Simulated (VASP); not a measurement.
Al2GaP3:

```
Al Ga P
1.0
     4.83178    0.00000    0.00000
    -2.41589    4.18445    0.00000
     0.00000    0.00000    5.30315
Al Ga P
2 1 3
Direct
  0.33333 0.66667 0.91747
  0.66667 0.33333 0.08253
  0.00000 0.00000 0.00000
  0.50000 0.00000 0.50000
  0.00000 0.50000 0.50000
  0.50000 0.50000 0.50000
```

The cell was generated, and may not be a known phase.

| Item | Value |
| --- | --- |
| Program | VASP 6.6.1 |
| Task | relaxation of cell and atoms |
| Functional | PBE |
| Potentials or basis | VASP PAW PBE potentials, release 64 (Al, Ga_d, P) |
| Cutoff | 600 eV |
| k mesh | 12 × 12 × 8 |
| Occupations | gaussian, width 0.1 eV |
| Spin | no spin polarisation |

At the start: pressure -0.3 GPa; volume 17.87 Å³/atom.

**Question.** Where does the relaxation end?

**Answer.** Over 38 steps the energy falls by 18.1 meV/atom and the volume is 16.85 Å³/atom (-5.7 %); space group P-3m1 (No. 164, to 0.1 Å) before, P6/mmm (No. 191, to 0.1 Å).

The path:
```csv
step,energy change (eV),largest force (eV/Å),pressure (GPa),volume (Å³)
1,0.0000,0.0466,-0.30,107.22
2,-0.0007,0.0602,0.02,106.70
3,-0.0007,0.0629,0.07,106.59
4,-0.0013,0.0566,0.05,106.53
5,-0.0027,0.0389,0.02,106.35
6,-0.0052,0.0097,-0.06,105.97
7,-0.0089,0.0297,-0.17,105.21
8,-0.0153,0.0375,-0.19,103.69
9,-0.0759,0.0333,0.58,100.57
10,0.6211,1.9828,9.33,94.06
11,-0.0824,0.0525,0.83,100.16
12,-0.0275,0.3762,3.21,97.15
13,-0.0923,0.0292,1.17,99.53
14,-0.0946,0.0294,1.61,98.87
15,-0.0951,0.0088,1.47,99.07
16,-0.0954,0.0121,1.47,99.06
17,-0.0960,0.0223,1.48,99.04
18,-0.0965,0.0446,1.49,99.01
19,-0.0972,0.0439,1.44,99.07
20,-0.0991,0.0421,1.30,99.27
21,-0.1022,0.0385,1.02,99.66
22,-0.1063,0.0319,0.46,100.44
23,-0.1060,0.0202,-0.62,102.01
24,-0.1076,0.0259,-0.08,101.21
25,-0.1077,0.0257,-0.08,101.19
26,-0.1080,0.0250,-0.07,101.15
27,-0.1082,0.0234,-0.03,101.07
28,-0.1082,0.0238,-0.05,101.09
29,-0.1082,0.0225,0.01,101.04
30,-0.1083,0.0206,0.05,100.97
31,-0.1083,0.0168,0.16,100.82
32,-0.1083,0.0190,0.07,100.90
33,-0.1083,0.0175,0.15,100.85
34,-0.1083,0.0184,0.07,100.88
35,-0.1083,0.0164,0.07,100.91
36,-0.1085,0.0107,0.02,100.98
37,-0.1085,0.0003,-0.07,101.13
38,-0.1085,0.0038,-0.01,101.07
```

Final structure:
```xyz
6
Lattice="4.9424 0.0000 0.0000 -2.4712 4.2802 0.0000 0.0000 0.0000 4.7778" Properties=species:S:1:pos:R:3 pbc="T T T"
Al    0.0000    2.8535    0.0022
Al    2.4712    1.4267    4.7756
Ga    0.0000    0.0000    0.0000
P     2.4712    0.0000    2.3889
P    -1.2356    2.1401    2.3889
P     1.2356    2.1401    2.3889
```

The PBE cell relaxation behind this (6 atoms in its input) took 49 min of wall time on one MPI rank of AMD EPYC 9R45 (Zen 5). Command: `mpirun -np 1 vasp_std > vasp.out`. The host was shared, so the time is rough.
